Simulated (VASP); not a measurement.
# PtW (an interface model) in VASP: single point with PBEsol

Aim: the single point of PtW (an interface model) with PBEsol.

All numbers are computed with VASP 6.6.1; they aren't measurements. Logs are shortened: lines on timing, memory, paths and dates and some standing lists are left out, and cuts for length are marked.

### Step 1. The cell of the first run

The cell holds layers of an interface, 10 atoms: a = 2.770 Å, b = 2.770 Å, c = 29.067 Å, α = 59.80°, β = 59.80°, γ = 90.00°.

### Step 2. Single point, PBEsol

The input, INCAR:

```
PREC = Accurate
ENCUT = 400
EDIFF = 1E-6
ISMEAR = 0
SIGMA = 0.1
LREAL = False
LASPH = True
NELM = 120
ALGO = Normal
ISIF = 2
LWAVE = False
LCHARG = False
GGA = PS
NBANDS = 71
GGA_COMPAT = False
```

The input, KPOINTS:

```
regular mesh
0
Gamma
  12 12 2
```

The input, POSCAR:

```
PtW
1.0
    2.7704872841      0.0000000000      0.0000000000
    0.0000000000      2.7704872841      0.0000000000
   14.6209433071     14.6209433071     20.4290645093
Pt W
5 5
Direct
    0.3708362170      0.3708362170      0.0244749337
    0.3647646758      0.3647646758      0.1203692095
    0.3586931347      0.3586931347      0.2162634853
    0.3526215936      0.3526215936      0.3121577610
    0.3465500525      0.3465500525      0.4080520368
    0.3465500525      0.3465500525      0.5080520368
    0.3526215936      0.3526215936      0.6121577610
    0.3586931347      0.3586931347      0.7162634853
    0.3647646758      0.3647646758      0.8203692095
    0.3708362170      0.3708362170      0.9244749337
```

Potentials or basis: VASP PAW PBE potentials, release 64 (Pt, W_sv).

On the command line:

```
$ cat potpaw_PBE.64/Pt/POTCAR potpaw_PBE.64/W_sv/POTCAR > POTCAR
$ mpirun -np 1 vasp_std > vasp.out
```

OUTCAR:

```text
PREC = Accurate
   ENCUT = 400
   EDIFF = 1E-6
   ISMEAR = 0
   LREAL = False
   LASPH = True
   NELM = 120
   ISIF = 2
   GGA = PS

 ion  position               nearest neighbor table
   1  0.371  0.371  0.024-  10 2.76   2 2.77   2 2.77   2 2.77   2 2.77  10 2.83  10 2.83  10 2.91

   2  0.365  0.365  0.120-   3 2.77   1 2.77   1 2.77   3 2.77   3 2.77   1 2.77   1 2.77   3 2.77

   3  0.359  0.359  0.216-   4 2.77   4 2.77   4 2.77   2 2.77   4 2.77   2 2.77   2 2.77   2 2.77
[... 11 lines left out ...]
   9  0.365  0.365  0.820-  10 2.75   8 2.75   8 2.90   8 2.90  10 2.90  10 2.90   8 3.04  10 3.04

  10  0.371  0.371  0.924-   9 2.75   1 2.76   1 2.83   1 2.83   9 2.90   9 2.90   1 2.91   9 3.04

  LATTYP: Found a base centered monoclinic cell.
 ALAT       =     3.9180606916
 B/A-ratio  =     1.0000000000
 C/A-ratio  =     5.2214489829
 COS(beta)  =    -0.0531251982

  Lattice vectors:

 A1 = (  -2.7704872841,   0.0000000000,   0.0000000000)
 A2 = (   0.0000000000,  -2.7704872841,   0.0000000000)
 A3 = (   0.7685068866,   0.7685068866,  20.4290645093)

Analysis of symmetry for initial positions (statically):
=====================================================================
 Subroutine PRICEL returns:
 Original cell was already a primitive cell.

 Routine SETGRP: Setting up the symmetry group for a
 base centered monoclinic supercell.

 Subroutine GETGRP returns: Found  4 space group operations
 (whereof  2 operations were pure point group operations)
 out of a pool of  4 trial point group operations.

The static configuration has the point symmetry C_1h.
 The point group associated with its full space group is C_2h.

Analysis of symmetry for dynamics (positions and initial velocities):
=====================================================================
 Subroutine PRICEL returns:
 Original cell was already a primitive cell.

 Routine SETGRP: Setting up the symmetry group for a
 base centered monoclinic supercell.

 Subroutine GETGRP returns: Found  4 space group operations
 (whereof  2 operations were pure point group operations)
 out of a pool of  4 trial point group operations.

The dynamic configuration has the point symmetry C_1h.
 The point group associated with its full space group is C_2h.

 Subroutine INISYM returns: Found  4 space group operations
[... 118 lines left out ...]
   NFREE  =      0    steps in history (QN), initial steepest desc. (CG)
   ISIF   =      2    stress and relaxation
   ISYM   =      2    0-nonsym 1-usesym 2-fastsym
   POTIM  = 0.5000    time-step for ionic-motion
   TEBEG  =    0.0;   TEEND  =   0.0 temperature during run
   PSTRESS=    0.0 pullay stress
   NELECT =     120.0000    total number of electrons
   NUPDOWN=      -1.0000    fix difference up-down
   EMIN   =  10.00;   EMAX   =-10.00  energy-range for DOS
   EFERMI =   0.00;   METHOD = LEGACY
   ISMEAR =     0;   SIGMA  =   0.10  broadening in eV -4-tet -1-fermi 0-gaus
   EFERMI_NEDOS =   21; number of points for ismear=-14 and -15
   IALGO  =     38    algorithm
   IMIX   =      4    mixing-type and parameters
     AMIX     =   0.40;   BMIX     =  1.00
     AMIX_MAG =   1.60;   BMIX_MAG =  1.00
  volume/ion in A,a.u.               =      15.68       105.82
  Fermi-wavevector in a.u.,A,eV,Ry     =   1.497436  2.829744 30.508548  2.242315
  Thomas-Fermi vector in A             =   2.609324
   LORBIT       =      0    0 simple, 1 ext, 2 COOP (PROOUT), +10 PAW based schemes
   GGA     = PS    functional components
   LHFCALC =     F    Hartree Fock is set to
   AEXX    =    0.0000 exact exchange contribution
   IVDW    =     0    specifies the selected vdW correction
   LEPSILON=     F    determine dielectric tensor
   LRPA    =     F    only Hartree local field effects (RPA)
 non-spin polarized calculation
 Gauss-broadening in eV      SIGMA  =   0.10
  energy-cutoff  :      400.00
  volume of cell :      156.81
 maximum number of plane-waves:      2907
   NGX =  9   NGY =  9   NGZ = 95

 number of electron     120.0000004 magnetization

 Free energy of the ion-electron system (eV)
  ---------------------------------------------------
  ext. energy  EPLUGINS =         0.00000000
  ---------------------------------------------------
  free energy    TOTEN  =      -102.85315749 eV

  energy without entropy =     -102.79327007  energy(sigma->0) =     -102.82321378

 E-fermi :  10.9759     XC(G=0): -13.6124

 val. band max:       10.9743846688   @ k =  -0.4167   0.1667   0.0000
 cond. band min:      10.9796018911   @ k =   0.4167   0.0833   0.5000
 fundamental gap:      0.0052172223
 Fermi energy:        10.9759108891

 k-point     1 :       0.0000    0.0000    0.0000
  band No.  band energies     occupation
      1     -63.2097      2.00000
      2     -63.2096      2.00000
      3     -62.9406      2.00000
      4     -62.9168      2.00000
      5     -62.8309      2.00000
      6     -27.7251      2.00000
[... 1765 lines left out ...]
     70      13.9372      0.00000
     71      14.5732      0.00000

 [... further k-points ...]

------------------------ aborting loop because EDIFF is reached ----------------------------------------

  FORCE on cell =-STRESS in cart. coord.  units (eV):
  Direction    XX          YY          ZZ          XY          YZ          ZX
  --------------------------------------------------------------------------------------
  -------------------------------------------------------------------------------------
  Total       -5.8821482     -5.8821482     -0.6210283     -1.1278156     -1.9172988     -1.9172979
  in kB      -60.1015596    -60.1015596     -6.3454316    -11.5235920    -19.5902317    -19.5902229
  external PRESSURE =     -42.1828503 kB  Pullay stress =       0.0000000 kB

 VOLUME and BASIS-vectors are now :
 -----------------------------------------------------------------------------
  energy-cutoff  :      400.00
  volume of cell :      156.81
      direct lattice vectors                 reciprocal lattice vectors
     2.770487284  0.000000000  0.000000000     0.360947334  0.000000000 -0.258327566
     0.000000000  2.770487284  0.000000000     0.000000000  0.360947334 -0.258327566
    14.620943307 14.620943307 20.429064509     0.000000000  0.000000000  0.048949867

 POSITION                                       TOTAL-FORCE (eV/Angst)
 -----------------------------------------------------------------------------------
      1.38524      1.38524      0.50000        -0.261984     -0.261984     -1.721573
      2.77049      2.77049      2.45903        -0.015762     -0.015762      0.440219
      4.15573      4.15573      4.41806         0.000000      0.000000      0.000000
      5.54097      5.54097      6.37709         0.015762      0.015762     -0.440219
      6.92622      6.92622      8.33612         0.261984      0.261984      1.721573
      8.38831      8.38831     10.37903        -0.192670     -0.192670     -1.134610
      9.92726      9.92726     12.50581        -0.029248     -0.029248     -0.128303
     11.46620     11.46620     14.63259         0.000000      0.000000      0.000000
     13.00515     13.00515     16.75938         0.029248      0.029248      0.128303
     14.54409     14.54409     18.88616         0.192670      0.192670      1.134610
 -----------------------------------------------------------------------------------
    total drift:                                0.000001      0.000001      0.000015

  FREE ENERGIE OF THE ION-ELECTRON SYSTEM (eV)
  ---------------------------------------------------
  free  energy   TOTEN  =      -102.8531574924 eV

  energy  without entropy=     -102.7932700719  energy(sigma->0) =     -102.82321378
```

OSZICAR:

```text
N       E                     dE             d eps       ncg     rms          rms(c)
DAV:   1     0.129524188554E+04    0.12952E+04   -0.56688E+04 12348   0.155E+03
DAV:   2    -0.207386391928E+02   -0.13160E+04   -0.12801E+04 12970   0.500E+02
DAV:   3    -0.108462989283E+03   -0.87724E+02   -0.82066E+02 14211   0.120E+02
DAV:   4    -0.112660093710E+03   -0.41971E+01   -0.39689E+01 14969   0.222E+01
[... 21 lines left out ...]
DAV:  26    -0.102853161441E+03    0.42063E-03   -0.11941E-03 15277   0.151E-01    0.537E-02
DAV:  27    -0.102853161790E+03   -0.34896E-06   -0.13794E-04 14830   0.459E-02    0.240E-02
DAV:  28    -0.102853159412E+03    0.23771E-05   -0.85118E-06 13674   0.116E-02    0.159E-02
DAV:  29    -0.102853157995E+03    0.14178E-05   -0.15683E-06  7859   0.516E-03    0.878E-03
DAV:  30    -0.102853157492E+03    0.50217E-06   -0.12416E-06  7768   0.392E-03
   1 F= -.10285316E+03 E0= -.10282321E+03  d E =-.598874E-01
```

Wall time 26 min (1 thread of AMD EPYC 9R14 (Zen 4), shared host); peak memory 0.54 GiB.

Results:

```
Free energy            : -102.8532 eV
Pressure               : -4.2 GPa
Largest force          : 1.761 eV/Å
Band gap on the k mesh : zero (band 60 reaches 12.79 eV, above the bottom of band 61 at 10.47 eV)
```

Forces on the atoms (eV/Å):
```
Pt  -0.262 -0.262 -1.722
Pt  -0.016 -0.016  0.440
Pt   0.000  0.000  0.000
Pt   0.016  0.016 -0.440
Pt   0.262  0.262  1.722
W   -0.193 -0.193 -1.135
W   -0.029 -0.029 -0.128
W    0.000  0.000  0.000
W    0.029  0.029  0.128
W    0.193  0.193  1.135
```

Caveat: the PAW data sets were made with another functional, which shifts forces and pressure a little; spin-orbit coupling is left out, which moves the levels of the heavy elements.
